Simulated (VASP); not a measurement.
# GaAgI3 (R3m) in VASP: relaxation of cell and atoms with PBE

Aim: the relaxation of cell and atoms of GaAgI3 with PBE.

All numbers are computed with VASP 6.6.1; they aren't measurements. Logs are shortened: lines on timing, memory, paths and dates and some standing lists are left out, and cuts for length are marked.

### Step 1. The cell of the first run

It takes space group R3m (No. 160, trigonal). The conventional cell has a = 7.128 Å, b = 7.128 Å, c = 14.747 Å, α = 90.00°, β = 90.00°, γ = 120.00°. Ga (site symmetry 3m) has 9 I at 3.81 to 4.49 Å and 3 Ag at 4.16 Å within 5.0 Å. Within 4.2 Å of Ag (site symmetry 3m) lie 6 I at 3.17 to 3.43 Å and 3 Ga at 4.16 Å. I (site symmetry m) has 2 I at 2.67 Å and 2 Ag at 3.17 to 3.43 Å within 3.5 Å.

The cell was generated, and may not be a known phase.

### Step 2. Relaxation of cell and atoms, PBE

Contents of INCAR:

```
SYSTEM = GaAgI3
  PREC = Accurate
  ENCUT = 500
  EDIFF = 1E-7
  ISMEAR = 0
  SIGMA = 0.15
  LREAL = .FALSE.
  LASPH = .TRUE.
  NELM = 120
  ALGO = Normal
  ISIF = 3
  LWAVE = .FALSE.
  LCHARG = .FALSE.
  GGA = PE
  IBRION = 2
  NSW = 36
  EDIFFG = -0.08
  GGA_COMPAT = .FALSE.
  NELMIN = 4
```

Contents of KPOINTS:

```
regular mesh
0
G
  2 2 2
  0 0 0
```

Contents of POSCAR:

```
GaAgI3
1.0
    3.5640468500      2.0577034100      4.9156479200
   -3.5640468500      2.0577034100      4.9156479200
    0.0000000000     -4.1154068200      4.9156479200
Ga Ag I
1 1 3
Direct
    0.3255685200      0.3255685200      0.3255685200
    0.7002738100      0.7002738100      0.7002738100
    0.7835350200      0.1581276300      0.7835350200
    0.7835350200      0.7835350200      0.1581276300
    0.1581276300      0.7835350200      0.7835350200
```

Potentials or basis: VASP PAW PBE potentials, release 64 (Ga_d, Ag, I).

Command:

```bash
> cat potpaw_PBE.64/Ga_d/POTCAR potpaw_PBE.64/Ag/POTCAR potpaw_PBE.64/I/POTCAR > POTCAR
> mpirun -np 1 vasp_std > vasp.out
```

OUTCAR:

```text
SYSTEM = GaAgI3
   PREC = Accurate
   ENCUT = 500
   EDIFF = 1E-7
   ISMEAR = 0
   LREAL = .FALSE.
   LASPH = .TRUE.
   NELM = 120
   ISIF = 3
   GGA = PE
   IBRION = 2
   NSW = 36
   EDIFFG = -0.08
   NELMIN = 4

 ion  position               nearest neighbor table
   1  0.326  0.326  0.326-
   2  0.700  0.700  0.700-   3 3.17   5 3.17   4 3.17   5 3.43   3 3.43   4 3.43
   3  0.784  0.158  0.784-   5 2.67   4 2.67   2 3.17   2 3.43
   4  0.784  0.784  0.158-   3 2.67   5 2.67   2 3.17   2 3.43
   5  0.158  0.784  0.784-   3 2.67   4 2.67   2 3.17   2 3.43

  LATTYP: Found a trigonal (rhomboedric) cell.
 ALAT       =     6.4109412527
 COS(alpha) =     0.3818794109

  Lattice vectors:

 A1 = (   3.5640468500,   2.0577034100,   4.9156479200)
 A2 = (  -3.5640468500,   2.0577034100,   4.9156479200)
 A3 = (   0.0000000000,  -4.1154068200,   4.9156479200)

Analysis of symmetry for initial positions (statically):
=====================================================================
 Subroutine PRICEL returns:
 Original cell was already a primitive cell.

 Routine SETGRP: Setting up the symmetry group for a
 trigonal (rhombohedral) supercell.

 Subroutine GETGRP returns: Found  6 space group operations
 (whereof  6 operations were pure point group operations)
 out of a pool of 12 trial point group operations.

The static configuration has the point symmetry C_3v.

Analysis of symmetry for dynamics (positions and initial velocities):
=====================================================================
 Subroutine PRICEL returns:
 Original cell was already a primitive cell.

 Routine SETGRP: Setting up the symmetry group for a
 trigonal (rhombohedral) supercell.

 Subroutine GETGRP returns: Found  6 space group operations
 (whereof  6 operations were pure point group operations)
 out of a pool of 12 trial point group operations.

The dynamic configuration has the point symmetry C_3v.

 Subroutine INISYM returns: Found  6 space group operations
 (whereof  6 operations are pure point group operations),
 and found     1 'primitive' translations

----------------------------------------------------------------------------------------

                                     Primitive cell

  volume of cell :     216.3008

  direct lattice vectors                    reciprocal lattice vectors
     3.564046850  2.057703410  4.915647920     0.140289963  0.080996448  0.067810661
[... 88 lines left out ...]
   IALGO  =     38    algorithm
   IMIX   =      4    mixing-type and parameters
     AMIX     =   0.40;   BMIX     =  1.00
     AMIX_MAG =   1.60;   BMIX_MAG =  1.00
  volume/ion in A,a.u.               =      43.26       291.93
  Fermi-wavevector in a.u.,A,eV,Ry     =   0.970047  1.833124 12.802972  0.940992
  Thomas-Fermi vector in A             =   2.100150
   LORBIT       =      0    0 simple, 1 ext, 2 COOP (PROOUT), +10 PAW based schemes
   GGA     = PE    functional components
   LHFCALC =     F    Hartree Fock is set to
   AEXX    =    0.0000 exact exchange contribution
   IVDW    =     0    specifies the selected vdW correction
   LEPSILON=     F    determine dielectric tensor
   LRPA    =     F    only Hartree local field effects (RPA)
 conjugate gradient relaxation of ions
 non-spin polarized calculation
 Gauss-broadening in eV      SIGMA  =   0.15
  energy-cutoff  :      500.00
  volume of cell :      216.30
 maximum number of plane-waves:      5513
 NGX is ok and might be reduce to    48

--------------------------------------- Ionic step        1  -------------------------------------------

 number of electron      45.0000006 magnetization

 Free energy of the ion-electron system (eV)
  ---------------------------------------------------
  ext. energy  EPLUGINS =         0.00000000
  ---------------------------------------------------
  free energy    TOTEN  =        -5.14133429 eV

  energy without entropy =       -5.04857290  energy(sigma->0) =       -5.09495359

------------------------ aborting loop because EDIFF is reached ----------------------------------------

  FORCE on cell =-STRESS in cart. coord.  units (eV):
  Direction    XX          YY          ZZ          XY          YZ          ZX
  --------------------------------------------------------------------------------------
  -------------------------------------------------------------------------------------
  Total       16.5574245     16.5574246     -3.1369786      0.0000000      0.0000000     -0.0000000
  in kB      122.6436778    122.6436781    -23.2361372      0.0000000      0.0000000     -0.0000000
  external PRESSURE =      74.0170729 kB  Pullay stress =       0.0000000 kB
[... 26 lines left out ...]
--------------------------------------- Ionic step        2  -------------------------------------------

 number of electron      45.0000003 magnetization

 E-fermi :  -0.1849     XC(G=0):  -6.5175

 val. band max:       -0.2772124551   @ k =   0.0000   0.0000   0.0000
 cond. band min:      -0.1682993213   @ k =   0.5000   0.5000   0.0000
 fundamental gap:      0.1089131338
 Fermi energy:        -0.1849091382

 k-point     1 :       0.0000    0.0000    0.0000
  band No.  band energies     occupation
      1     -15.8704      2.00000
      2     -15.8687      2.00000
      3     -15.8687      2.00000
      4     -15.8625      2.00000
      5     -15.8625      2.00000
      6     -11.7214      2.00000
[... 180 lines left out ...]
  FREE ENERGIE OF THE ION-ELECTRON SYSTEM (eV)
  ---------------------------------------------------
  free  energy   TOTEN  =        -9.4036115198 eV

  energy  without entropy=       -9.3234309698  energy(sigma->0) =       -9.36352124

[... ionic steps 4 to 22 ...]

--------------------------------------- Ionic step       23  -------------------------------------------

 number of electron      44.9999996 magnetization

------------------------ aborting loop because EDIFF is reached ----------------------------------------
[... 73 lines left out ...]
--------------------------------------- Ionic step       25  -------------------------------------------

 number of electron      44.9999991 magnetization

 Free energy of the ion-electron system (eV)
  ---------------------------------------------------
  ext. energy  EPLUGINS =         0.00000000
  ---------------------------------------------------
  free energy    TOTEN  =       -11.31516094 eV

  energy without entropy =      -11.27815999  energy(sigma->0) =      -11.29666046

 E-fermi :   2.5112     XC(G=0):  -7.9997

 val. band max:        1.9074099659   @ k =   0.5000   0.5000   0.5000
 cond. band min:       2.5937626427   @ k =   0.5000   0.5000   0.0000
 fundamental gap:      0.6863526768
 Fermi energy:         2.5111634227

 k-point     1 :       0.0000    0.0000    0.0000
  band No.  band energies     occupation
      1     -11.8107      2.00000
      2     -11.8107      2.00000
      3     -11.8025      2.00000
      4     -11.8025      2.00000
      5     -11.7954      2.00000
      6     -10.3624      2.00000
[... 141 lines left out ...]
  FREE ENERGIE OF THE ION-ELECTRON SYSTEM (eV)
  ---------------------------------------------------
  free  energy   TOTEN  =       -11.3151609354 eV

  energy  without entropy=      -11.2781599853  energy(sigma->0) =      -11.29666046

 reached required accuracy - stopping structural energy minimisation
```

CONTCAR:

```text
GaAgI3
   1.00000000000000
     4.0386501034377975    2.3317157267010118    3.4196132920514484
    -4.0386501034377975    2.3317157267010118    3.4196132920514484
     0.0000000000000000   -4.6634314534020236    3.4196132920514484
  Ga              Ag              I
     1     1     3
Direct
     0.3474257986781304    0.3474257986781304    0.3474257986781304
     0.7306046982111766    0.7306046982111766    0.7306046982111766
     0.7213837962898265    0.2302419105341197    0.7213837962867502
     0.7213837962867502    0.7213837962867502    0.2302419105371961
     0.2302419105341197    0.7213837962898264    0.7213837962867502

  0.00000000E+00  0.00000000E+00  0.00000000E+00
  0.00000000E+00  0.00000000E+00  0.00000000E+00
  0.00000000E+00  0.00000000E+00  0.00000000E+00
  0.00000000E+00  0.00000000E+00  0.00000000E+00
  0.00000000E+00  0.00000000E+00  0.00000000E+00
```

Wall time 16 min (1 thread of Intel Xeon 8481C, shared host); peak memory 0.36 GiB.

Results:

| Item | Value |
| --- | --- |
| Free energy | -11.3152 eV |
| Relaxed volume | 38.64 Å³/atom |
| Relaxed cell | a = 5.783 Å, b = 5.783 Å, c = 5.783 Å, α = 88.60°, β = 88.60°, γ = 88.60° |
| Space group after relaxing (to 0.1 Å) | R3m (No. 160) |
| Energy gained by relaxing | 1234.8 meV/atom |
| Ionic steps | 25 |
| Pressure after relaxing | 0.0 GPa |
| Largest force after relaxing | 0.053 eV/Å |
| Band gap on the k mesh | zero (an odd number of electrons rules out a gap without spin polarisation) |

Forces in eV/Å, atoms in the order of the input:
```
Ga   0.000  0.000  0.049
Ag   0.000  0.000 -0.053
I    0.017 -0.010  0.001
I    0.000  0.020  0.001
I   -0.017 -0.010  0.001
```

Stress tensor (GPa, compression positive):
```
-0.01  0.00  0.00
 0.00 -0.01  0.00
 0.00  0.00  0.12
```

Step by step:
| step | energy change (eV) | largest force (eV/Å) | pressure (GPa) | volume (Å³) |
| --- | --- | --- | --- | --- |
| 1 | 0.0000 | 8.4259 | 7.40 | 216.30 |
| 2 | -4.2440 | 0.5100 | -2.54 | 282.13 |
| 3 | -4.2623 | 0.8409 | -2.08 | 262.83 |
| 4 | -4.2880 | 0.6217 | -2.35 | 270.45 |
| 5 | -4.2868 | 0.6675 | -2.29 | 268.54 |
| 6 | -4.7557 | 0.5001 | -1.89 | 243.26 |
| 7 | -5.1219 | 0.8813 | -0.18 | 211.71 |
| 8 | -5.1293 | 1.1790 | 0.40 | 206.11 |
| 9 | -5.4064 | 1.4902 | 0.80 | 194.94 |
| 10 | -5.3252 | 1.8583 | 7.51 | 159.10 |
| 11 | -5.5830 | 1.9833 | 2.44 | 180.14 |
| 12 | -5.8396 | 1.3504 | 1.40 | 182.40 |
| 13 | -6.0456 | 0.3438 | 0.49 | 185.96 |
| 14 | -6.0536 | 0.3347 | 0.43 | 186.69 |
| 15 | -6.0536 | 0.3413 | 0.42 | 186.80 |
| 16 | -6.0726 | 0.3115 | 0.19 | 188.54 |
| 17 | -6.1099 | 0.3013 | -0.40 | 193.81 |
| 18 | -6.1079 | 0.2895 | -1.27 | 204.60 |
| 19 | -6.1213 | 0.2961 | -0.85 | 198.88 |
| 20 | -6.1383 | 0.2571 | -0.71 | 197.92 |
| 21 | -6.1672 | 0.1140 | -0.20 | 195.04 |
| 22 | -6.1685 | 0.1351 | -0.04 | 194.24 |
| 23 | -6.1685 | 0.1302 | -0.07 | 194.35 |
| 24 | -6.1709 | 0.0981 | -0.04 | 194.02 |
| 25 | -6.1738 | 0.0529 | 0.03 | 193.21 |

Final structure:
```
Ga Ag I
1.0
     4.03865    2.33172    3.41961
    -4.03865    2.33172    3.41961
     0.00000   -4.66343    3.41961
Ga Ag I
1 1 3
Cartesian
  0.0000 0.0000 3.5642
  0.0000 0.0000 7.4952
  1.9835 -1.1452 5.7210
  0.0000 2.2904 5.7210
  -1.9835 -1.1452 5.7210
```

Caveat: the k points lie up to 0.54 Å⁻¹ apart in the final cell, too coarse for converged energies and pressures of a metal; spin-orbit coupling is left out, which moves the levels of the heavy elements; an odd number of electrons without spin polarisation forces a metal; a magnetic or distorted state may lie lower; the relaxation stopped at a loose force limit of 0.08 eV/Å, so its end isn't a converged minimum.

The gap in the log of VASP goes by the Fermi energy; the results here count the filled bands.